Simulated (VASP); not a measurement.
The system is HfO2, a slab with vacuum.

```
CELL_PARAMETERS angstrom
3.23213 0.00000 0.00000
-1.61606 2.79911 0.00000
0.00000 0.00000 29.27600
ATOMIC_POSITIONS crystal
Hf 0.00000 0.00000 0.30742
O 0.33333 0.66667 0.34020
O 0.66667 0.33333 0.27464
```

Base run:

- Program: VASP 6.6.1
- Functional: PBE
- Potentials or basis: VASP PAW PBE potentials, release 64 (Hf_pv, O)
- Cutoff: 520 eV
- k mesh: 9 × 9 × 1
- Occupations: gaussian, width 0.01 eV
- Spin: no spin polarisation

Its results: band gap on the k mesh 4.98 eV (least direct gap 5.18 eV); largest force 0.138 eV/Å.

The run is repeated on the same cell with these changes: functional from PBE to r2SCAN; further incar settings from ALGO = Normal; EDIFF = 1e-06; NBANDS = 18 to ALGO = Normal; EDIFF = 1e-07; NBANDS = 18. What comes out?

Band gap on the k mesh 5.53 eV (least direct gap 5.73 eV); largest force 0.216 eV/Å.

Caveats: spin-orbit coupling is left out, which moves the levels of the heavy elements; the PAW data sets were made with another functional, which shifts forces and pressure a little (at least some runs).

A k mesh can miss the band edges.

Wall-clock times with 3 atoms in the input: PBE single point, 46 s; r2SCAN single point, 3 min. They ran on one MPI rank of Intel Xeon 6975P-C (Granite Rapids). Launch command: `mpirun -np 1 vasp_std > vasp.out`. This isn't a like-for-like benchmark. The hosts were shared with other jobs.
